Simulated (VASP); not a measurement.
Here is a VASP 6.6.1 calculation.

File INCAR:

```
SYSTEM = Ti2O3
  PREC = Accurate
  ENCUT = 600
  EDIFF = 1E-6
  ISMEAR = 0
  SIGMA = 0.1
  LREAL = .FALSE.
  LASPH = .TRUE.
  NELM = 120
  ALGO = Normal
  ISIF = 2
  LWAVE = .FALSE.
  LCHARG = .TRUE.
  GGA = CA
  LELF = .TRUE.
  LVHAR = .TRUE.
  NBANDS = 53
  GGA_COMPAT = .FALSE.
```

Contents of KPOINTS:

```
regular mesh
0
G
  9 9 9
  0 0 0
```

File POSCAR:

```
Ti2O3
1.0
    2.4964655753      1.4413350702      4.5880583120
   -2.4964655753      1.4413350702      4.5880583120
    0.0000000000     -2.8826701455      4.5880583104
Ti O
4 6
Direct
    0.3457013414      0.3457013414      0.3457013414
    0.1542986586      0.1542986586      0.1542986586
    0.6542986586      0.6542986586      0.6542986586
    0.8457013414      0.8457013414      0.8457013414
    0.5613975534      0.9386024466      0.2500000000
    0.2500000000      0.5613975534      0.9386024466
    0.9386024466      0.2500000000      0.5613975534
    0.4386024466      0.0613975534      0.7500000000
    0.7500000000      0.4386024466      0.0613975534
    0.0613975534      0.7500000000      0.4386024466
```

Potentials or basis: VASP PAW LDA potentials, release 64 (Ti_sv, O).

Run with:

```bash
$ cat potpaw_LDA.64/Ti_sv/POTCAR potpaw_LDA.64/O/POTCAR > POTCAR
$ mpirun -np 1 vasp_std > vasp.out
```

(1) Predict the band gap on the k mesh.

(2) Estimate the pressure.

(3) Predict the largest force.

Answers

(1) zero (bands 42 and 43 overlap by 0.59 eV).

(2) 0.9 GPa.

(3) 0.032 eV/Å.

Caveat: semilocal functionals often make such compounds metallic where correlation or magnetic order opens a gap, which also shifts bond lengths.

Time and hardware: the LDA single point behind this (10 atoms in its input) took 22 min (wall time) on one MPI rank of virtual AMD Turin. The host was shared with other jobs.
